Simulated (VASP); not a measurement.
Here is a VASP 6.6.1 calculation.

File INCAR:

```
SYSTEM = Li
PREC = Accurate ; ENCUT = 520
EDIFF = 1E-6 ; ISMEAR = -1
SIGMA = 0.05 ; LREAL = .False.
LASPH = .True. ; NELM = 60
ALGO = Normal ; ISIF = 2
LWAVE = .False. ; LCHARG = .False.
GGA = PS ; NBANDS = 12
```

Contents of KPOINTS:

```
regular mesh
0
Gamma
  12 12 12
  0 0 0
```

Contents of POSCAR:

```
Li
1.0
    1.5929163707      0.9408749900      7.6005283998
   -1.5080815607      0.9253700004      7.5850234102
    0.0289896900     -1.7524204905      7.5793481900
Li
3
Direct
    0.0000000000      0.0000000000      0.0000000000
    0.2220000000      0.2220000000      0.2220000000
    0.7780000000      0.7780000000      0.7780000000
```

Potentials or basis: VASP PAW PBE potentials, release 64 (Li_sv).

Run with:

```bash
$ cat potpaw_PBE.64/Li_sv/POTCAR > POTCAR
$ mpirun -np 1 vasp_std > vasp.out
```

Predict the band gap on the k mesh.

zero (an odd number of electrons rules out a gap without spin polarisation).

What does it give for the largest force?

0.010 eV/Å.

Forces on the atoms (eV/Å):
```
Li   0.000  0.000  0.000
Li   0.004  0.000  0.009
Li  -0.004  0.000 -0.009
```

Caveat: the cell differs from its parent crystal (equal xy, yz and zx shear strains of +1 %); the PAW data sets were made with another functional, which shifts forces and pressure a little.

Cost: the PBEsol single point behind this (3 atoms in its input) took 35 min (wall time) on one MPI rank of Intel Xeon Platinum 8259CL (Skylake/Cascade Lake). The host was shared, so the time is rough.
